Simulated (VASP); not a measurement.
ReP2, 3 atoms in the cell. The structure is trigonal, space group P-3m1 (No. 164). Conventional cell: a = 3.048 Å, b = 3.048 Å, c = 5.097 Å, α = 90.00°, β = 90.00°, γ = 120.00°. Re (site symmetry -3m) has 6 P at 2.43 Å and 6 Re at 3.05 Å within 3.2 Å. Within 3.2 Å of P (site symmetry 3m) lie 3 Re at 2.43 Å and 9 P at 2.48 to 3.05 Å. 

| Quantity | Value |
| --- | --- |
| Program | VASP 6.6.1 |
| Task | single point |
| Functional | PBEsol |
| Potentials or basis | VASP PAW PBE potentials, release 64 (Re, P) |
| Cutoff | 520 eV |
| k mesh | 12 × 12 × 6 |
| Occupations | gaussian, width 0.05 eV |
| Spin | no spin polarisation |
| Dipole correction | no |
| k mesh for the DOS | 18 × 18 × 9 |
| Occupations for the DOS | tetrahedron |
| Further INCAR settings | ALGO = Normal; EDIFF = 1e-07 |

Potentials or basis: VASP PAW PBE potentials, release 64 (Re, P).

Launch:

```console
$ cat potpaw_PBE.64/Re/POTCAR potpaw_PBE.64/P/POTCAR > POTCAR
$ cp INCAR.step1 INCAR
$ cp KPOINTS.step1 KPOINTS
$ mpirun -np 1 vasp_std > vasp.out
$ cp INCAR.step2 INCAR
$ cp KPOINTS.step2 KPOINTS
$ mpirun -np 1 vasp_std > vasp.out
```

Hardware: 1 thread of Intel Xeon 8481C, on a shared host.

Question: How long does it take, and how much memory?

Answer: Run time: 96 s on 1 thread of Intel Xeon 8481C (shared host), peak memory 0.28 GiB. Counts: k points 293.
